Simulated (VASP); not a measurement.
# Pt (Fm-3m) in VASP: further runs

The runs below take Pt through single point, relaxation of cell and atoms, with PBE.

Program: VASP 6.6.1. These are calculated values, not measurements. Logs are shortened: lines on timing, memory, paths and dates and some standing lists are left out, and cuts for length are marked.

## Step 1: The cell of the first run

It takes space group Fm-3m (No. 225, cubic). Conventional cell: a = 3.971 Å, b = 3.971 Å, c = 3.971 Å, α = 90.00°, β = 90.00°, γ = 90.00°. Within 3.7 Å of Pt (site symmetry m-3m) lie 12 Pt at 2.81 Å.

## Step 2: Single point, PBE

INCAR

```
SYSTEM = Pt
PREC = Accurate ; ENCUT = 520
EDIFF = 1E-7 ; ISMEAR = -1
SIGMA = 0.08 ; LREAL = .False.
LASPH = .True. ; NELM = 60
ALGO = Normal ; ISIF = 2
LWAVE = .False. ; LCHARG = .True.
GGA = PE ; LELF = .True.
LVHAR = .True. ; NBANDS = 17
```

KPOINTS

```
regular mesh
0
Gamma
  12 12 8
  0 0 0
```

POSCAR

```
Pt
1.0
    1.9855579641      1.9855579641      0.0000000000
   -1.9855579641      1.9855579641      0.0000000000
    0.0000000000      0.0000000000      3.9711159282
Pt
2
Direct
    0.0000000000      0.0000000000      0.0000000000
    0.5000000000      0.5000000000      0.5000000000
```

Potentials or basis: VASP PAW PBE potentials, release 64 (Pt).

Launch:

```
$ cat potpaw_PBE.64/Pt/POTCAR > POTCAR
$ mpirun -np 1 vasp_std > vasp.out
```

OUTCAR:

```text
SYSTEM = Pt
   PREC = Accurate
   ENCUT = 520
   EDIFF = 1E-7
   ISMEAR = -1
   LREAL = .False.
   LASPH = .True.
   NELM = 60
   ISIF = 2
   GGA = PE

 ion  position               nearest neighbor table
   1  0.000  0.000  0.000-   2 2.81   2 2.81   2 2.81   2 2.81   2 2.81   2 2.81   2 2.81   2 2.81

   2  0.500  0.500  0.500-   1 2.81   1 2.81   1 2.81   1 2.81   1 2.81   1 2.81   1 2.81   1 2.81

  LATTYP: Found a simple tetragonal cell.
 ALAT       =     2.8080030017
 C/A-ratio  =     1.4142135624

  Lattice vectors:

 A1 = (   1.9855579641,   1.9855579641,   0.0000000000)
 A2 = (  -1.9855579641,   1.9855579641,   0.0000000000)
 A3 = (   0.0000000000,   0.0000000000,   3.9711159282)

Analysis of symmetry for initial positions (statically):
=====================================================================
 Subroutine PRICEL returns following result:

  LATTYP: Found a face centered cubic cell.
 ALAT       =     3.9711159282

  Lattice vectors:

 A1 = (   0.0000000000,  -1.9855579641,  -1.9855579641)
 A2 = (   1.9855579641,   0.0000000000,  -1.9855579641)
 A3 = (   1.9855579641,  -1.9855579641,  -0.0000000000)

   2 primitive cells build up your supercell.

 Routine SETGRP: Setting up the symmetry group for a
 simple tetragonal supercell.

 Subroutine GETGRP returns: Found 16 space group operations
 (whereof 16 operations were pure point group operations)
 out of a pool of 16 trial point group operations.

The static configuration has the point symmetry D_4h.

Analysis of symmetry for dynamics (positions and initial velocities):
=====================================================================
 Subroutine PRICEL returns following result:

  LATTYP: Found a face centered cubic cell.
 ALAT       =     3.9711159282

  Lattice vectors:

 A1 = (   0.0000000000,  -1.9855579641,  -1.9855579641)
 A2 = (   1.9855579641,   0.0000000000,  -1.9855579641)
 A3 = (   1.9855579641,  -1.9855579641,  -0.0000000000)

   2 primitive cells build up your supercell.

 Routine SETGRP: Setting up the symmetry group for a
 simple tetragonal supercell.

 Subroutine GETGRP returns: Found 16 space group operations
 (whereof 16 operations were pure point group operations)
 out of a pool of 16 trial point group operations.

[... 86 lines left out ...]
   NGX,Y,Z   is equivalent  to a cutoff of  14.21, 14.21, 12.56 a.u.
   NGXF,Y,Z  is equivalent  to a cutoff of  28.42, 28.42, 25.12 a.u.
 SYSTEM =  Pt
   PREC   = accura    normal or accurate (medium, high low for compatibility)
   ISTART =      0    job   : 0-new  1-cont  2-samecut
   ICHARG =      2    charge: 1-file 2-atom 10-const
   ISPIN  =      1    spin polarized calculation?
   LNONCOLLINEAR =      F non collinear calculations
   LSORBIT =      F    spin-orbit coupling
   LASPH  =      T    aspherical Exc in radial PAW
   ENCUT  =  520.0 eV  38.22 Ry    6.18 a.u.   5.22  5.22  7.38*2*pi/ulx,y,z
   NELM   =     60;   NELMIN=  2; NELMDL= -5     # of ELM steps
   EDIFF  = 0.1E-06   stopping-criterion for ELM
   LREAL  =      F    real-space projection
   EDIFFG = 0.1E-05   stopping-criterion for IOM
   NSW    =      0    number of steps for IOM
   IBRION =     -1    ionic relax: 0-MD 1-quasi-New 2-CG
   NFREE  =      0    steps in history (QN), initial steepest desc. (CG)
   ISIF   =      2    stress and relaxation
   ISYM   =      2    0-nonsym 1-usesym 2-fastsym
   POTIM  = 0.5000    time-step for ionic-motion
   TEBEG  =    0.0;   TEEND  =   0.0 temperature during run
   PSTRESS=    0.0 pullay stress
   NELECT =      20.0000    total number of electrons
   NUPDOWN=      -1.0000    fix difference up-down
   EMIN   =  10.00;   EMAX   =-10.00  energy-range for DOS
   EFERMI =   0.00;   METHOD = LEGACY
   ISMEAR =    -1;   SIGMA  =   0.08  broadening in eV -4-tet -1-fermi 0-gaus
   EFERMI_NEDOS =   21; number of points for ismear=-14 and -15
   IALGO  =     38    algorithm
   IMIX   =      4    mixing-type and parameters
     AMIX     =   0.40;   BMIX     =  1.00
     AMIX_MAG =   1.60;   BMIX_MAG =  1.00
  volume/ion in A,a.u.               =      15.66       105.65
  Fermi-wavevector in a.u.,A,eV,Ry     =   1.409880  2.664288 27.045153  1.987763
  Thomas-Fermi vector in A             =   2.531891
   LORBIT       =      0    0 simple, 1 ext, 2 COOP (PROOUT), +10 PAW based schemes
   GGA     = PE    functional components
[... 5 lines left out ...]
 non-spin polarized calculation
  energy-cutoff  :      520.00
  volume of cell :       31.31
 maximum number of plane-waves:       888
 NGX is ok and might be reduce to    24

 number of electron      20.0000002 magnetization

 Free energy of the ion-electron system (eV)
  ---------------------------------------------------
  ext. energy  EPLUGINS =         0.00000000
  ---------------------------------------------------
  free energy    TOTEN  =       -12.23834512 eV

  energy without entropy =      -12.16267891  energy(sigma->0) =      -12.20051202

 E-fermi :  10.5735     XC(G=0): -13.2659

 val. band max:       10.5729128120   @ k =   0.4167   0.2500   0.0000
 cond. band min:      10.5750673476   @ k =   0.4167   0.4167   0.2500
 fundamental gap:      0.0021545356
 Fermi energy:        10.5735400159

 k-point     1 :       0.0000    0.0000    0.0000
  band No.  band energies     occupation
      1       0.7579      2.00000
      2       3.8882      2.00000
      3       4.3240      2.00000
      4       6.9972      2.00000
      5       6.9991      2.00000
      6       6.9991      2.00000
[... 457 lines left out ...]
      4       4.8516      2.00000
      5       8.3981      2.00000
      6       8.9966      2.00000
[... 9 lines left out ...]
     16      22.4981      0.00000
     17      23.4935      0.00000

 [... further k-points ...]

------------------------ aborting loop because EDIFF is reached ----------------------------------------

  FORCE on cell =-STRESS in cart. coord.  units (eV):
  Direction    XX          YY          ZZ          XY          YZ          ZX
  --------------------------------------------------------------------------------------
  -------------------------------------------------------------------------------------
  Total       -0.1018556     -0.1018556     -0.0384638      0.0000000     -0.0000000      0.0000000
  in kB       -5.2118001     -5.2118001     -1.9681339      0.0000000     -0.0000000      0.0000000
  external PRESSURE =      -4.1305780 kB  Pullay stress =       0.0000000 kB

 VOLUME and BASIS-vectors are now :
 -----------------------------------------------------------------------------
  energy-cutoff  :      520.00
  volume of cell :       31.31
      direct lattice vectors                 reciprocal lattice vectors
     1.985557964  1.985557964  0.000000000     0.251818385  0.251818385  0.000000000
    -1.985557964  1.985557964  0.000000000    -0.251818385  0.251818385  0.000000000
     0.000000000  0.000000000  3.971115928     0.000000000  0.000000000  0.251818385

 POSITION                                       TOTAL-FORCE (eV/Angst)
 -----------------------------------------------------------------------------------
      0.00000      0.00000      0.00000         0.000000      0.000000     -0.000000
      0.00000      1.98556      1.98556        -0.000000     -0.000000      0.000000
 -----------------------------------------------------------------------------------
    total drift:                               -0.000000      0.000000     -0.000000

  FREE ENERGIE OF THE ION-ELECTRON SYSTEM (eV)
  ---------------------------------------------------
  free  energy   TOTEN  =       -12.2383451247 eV

  energy  without entropy=      -12.1626789132  energy(sigma->0) =      -12.20051202
```

Wall time 19 s (1 thread of Intel Xeon 6975P-C (Granite Rapids), shared host); peak memory 0.19 GiB.

What came out:

- Free energy: -12.2383 eV
- Pressure: -0.4 GPa
- Band gap on the k mesh: zero (bands 10 and 11 overlap by 1.56 eV)

Levels at points of the mesh, in eV from the Fermi level:
| k point | band 6 | band 7 | band 8 | band 9 | band 10 | band 11 | band 12 | band 13 | band 14 | band 15 |
| --- | --- | --- | --- | --- | --- | --- | --- | --- | --- | --- |
| (0.00, 0.00, 0.00) | -3.57 | -1.55 | -1.55 | -0.01 | 0.44 | 0.44 | 1.84 | 8.47 | 11.26 | 11.26 |
| (0.50, 0.00, 0.00) | -3.99 | -2.41 | -2.41 | -1.64 | -1.64 | 1.77 | 1.77 | 10.49 | 10.49 | 12.63 |
| (0.50, 0.50, 0.00) | -0.01 | 0.44 | 0.44 | 0.44 | 0.44 | 1.84 | 1.84 | 8.47 | 8.47 | 11.26 |
| (0.00, 0.00, 0.50) | -2.83 | -2.01 | -2.01 | -2.01 | -2.01 | -0.83 | -0.83 | 16.81 | 16.81 | 16.81 |
| (0.50, 0.00, 0.50) | -3.63 | -0.33 | -0.33 | 0.02 | 0.02 | 0.02 | 0.02 | 5.55 | 5.55 | 14.28 |
| (0.50, 0.50, 0.50) | -4.30 | -1.89 | -1.89 | 0.45 | 0.45 | 6.85 | 6.85 | 8.08 | 8.08 | 8.08 |

Caveat: spin-orbit coupling is left out, which moves the levels of the heavy elements.

## Step 3: Single point, PBE

INCAR

```
  PREC = Accurate
  ENCUT = 520
  EDIFF = 1E-6
  ISMEAR = -1
  SIGMA = 0.08
  LREAL = False
  LASPH = True
  NELM = 80
  ALGO = Normal
  ISIF = 2
  LWAVE = False
  LCHARG = False
  GGA = PE
  NBANDS = 17
```

KPOINTS

```
Automatic mesh
0
Gamma
  12 12 8
```

POSCAR is that of step 2.

Potentials or basis: VASP PAW PBE potentials, release 64 (Pt).

Launch:

```
$ cat potpaw_PBE.64/Pt/POTCAR > POTCAR
$ mpirun -np 1 vasp_std > vasp.out
```

OUTCAR:

```text
PREC = Accurate
   ENCUT = 520
   EDIFF = 1E-6
   ISMEAR = -1
   LREAL = False
   LASPH = True
   NELM = 80
   ISIF = 2
   GGA = PE

 ion  position               nearest neighbor table
   1  0.000  0.000  0.000-   2 2.81   2 2.81   2 2.81   2 2.81   2 2.81   2 2.81   2 2.81   2 2.81

   2  0.500  0.500  0.500-   1 2.81   1 2.81   1 2.81   1 2.81   1 2.81   1 2.81   1 2.81   1 2.81

  LATTYP: Found a simple tetragonal cell.
 ALAT       =     2.8080030017
 C/A-ratio  =     1.4142135624
[... 687 lines left out ...]

------------------------ aborting loop because EDIFF is reached ----------------------------------------

  FORCE on cell =-STRESS in cart. coord.  units (eV):
  Direction    XX          YY          ZZ          XY          YZ          ZX
  --------------------------------------------------------------------------------------
  -------------------------------------------------------------------------------------
  Total       -0.1018924     -0.1018924     -0.0385015      0.0000000      0.0000000      0.0000000
  in kB       -5.2136813     -5.2136813     -1.9700640      0.0000000      0.0000000      0.0000000
  external PRESSURE =      -4.1324756 kB  Pullay stress =       0.0000000 kB

 VOLUME and BASIS-vectors are now :
 -----------------------------------------------------------------------------
  energy-cutoff  :      520.00
  volume of cell :       31.31
      direct lattice vectors                 reciprocal lattice vectors
     1.985557964  1.985557964  0.000000000     0.251818385  0.251818385  0.000000000
    -1.985557964  1.985557964  0.000000000    -0.251818385  0.251818385  0.000000000
     0.000000000  0.000000000  3.971115928     0.000000000  0.000000000  0.251818385

 POSITION                                       TOTAL-FORCE (eV/Angst)
 -----------------------------------------------------------------------------------
      0.00000      0.00000      0.00000        -0.000000     -0.000000     -0.000000
      0.00000      1.98556      1.98556         0.000000      0.000000      0.000000
 -----------------------------------------------------------------------------------
    total drift:                               -0.000000      0.000000     -0.000000

  FREE ENERGIE OF THE ION-ELECTRON SYSTEM (eV)
  ---------------------------------------------------
  free  energy   TOTEN  =       -12.2383451238 eV

  energy  without entropy=      -12.1626789123  energy(sigma->0) =      -12.20051202
```

stdout:

```text
POSCAR found type information on POSCAR Pt
 POSCAR found :  1 types and       2 ions
 scaLAPACK will be used
 LDA part: xc-table for (Slater+PW92), standard interpolation
 POSCAR, INCAR and KPOINTS ok, starting setup
 FFT: planning ... GRIDC
 FFT: planning ... GRID_SOFT
 FFT: planning ... GRID
 WAVECAR not read
 entering main loop
```

It took 18 s on 1 thread of Intel Xeon 6975P-C (Granite Rapids), shared host; peak memory 0.19 GiB.

What came out:

| Quantity | Value |
| --- | --- |
| Free energy | -12.2383 eV |
| Pressure | -0.4 GPa |
| Band gap on the k mesh | zero (bands 10 and 11 overlap by 1.56 eV) |

Caveat: spin-orbit coupling is left out, which moves the levels of the heavy elements.

## Step 4: Relaxation of cell and atoms, PBE

INCAR

```
SYSTEM = Pt
PREC = Accurate
ENCUT = 500
EDIFF = 1E-7
ISMEAR = -1
SIGMA = 0.08
LREAL = .False.
LASPH = .True.
NELM = 120
ALGO = Normal
ISIF = 3
LWAVE = .False.
LCHARG = .False.
GGA = PE
IBRION = 2
NSW = 60
EDIFFG = -0.005
GGA_COMPAT = .False.
NELMIN = 4
```

KPOINTS

```
Automatic mesh
0
Gamma
  19 19 19
  0 0 0
```

POSCAR

```
Pt
1.0
    0.0000000000      1.9857740511      1.9857740511
    1.9857740511      0.0000000000      1.9857740511
    1.9857740511      1.9857740511      0.0000000000
Pt
1
Direct
    0.0000000000      0.0000000000      0.0000000000
```

Launch:

```
$ cat potpaw_PBE.64/Pt/POTCAR > POTCAR
$ mpirun -np 1 vasp_std > vasp.out
```

Wall time 62 s (1 thread of Intel Xeon (Emerald Rapids), shared host); peak memory 0.16 GiB.

Results (log left out):

* Free energy: -6.1195 eV
* Relaxed volume: 15.62 Å³/atom
* Relaxed cell: a = 2.806 Å, b = 2.806 Å, c = 2.806 Å, α = 60.00°, β = 60.00°, γ = 60.00°
* Space group after relaxing (to 0.1 Å): Fm-3m (No. 225)
* Energy gained by relaxing: 0.1 meV/atom
* Ionic steps: 3
* Pressure after relaxing: 0.0 GPa
* Band gap on the k mesh: zero (bands 5 and 6 overlap by 2.07 eV)

Final structure:
```
Pt
1.0
     0.00000    1.98425    1.98425
     1.98425    0.00000    1.98425
     1.98425    1.98425    0.00000
Pt
1
Cartesian
  0.0000 0.0000 0.0000
```

Levels at points of the mesh, in eV from the Fermi level:
| k point | band 1 | band 2 | band 3 | band 4 | band 5 | band 6 | band 7 | band 8 | band 9 |
| --- | --- | --- | --- | --- | --- | --- | --- | --- | --- |
| (0.00, 0.00, 0.00) | -9.82 | -3.57 | -3.57 | -3.57 | -1.54 | -1.54 | 14.74 | 19.51 | 19.51 |

Caveat: spin-orbit coupling is left out, which moves the levels of the heavy elements.
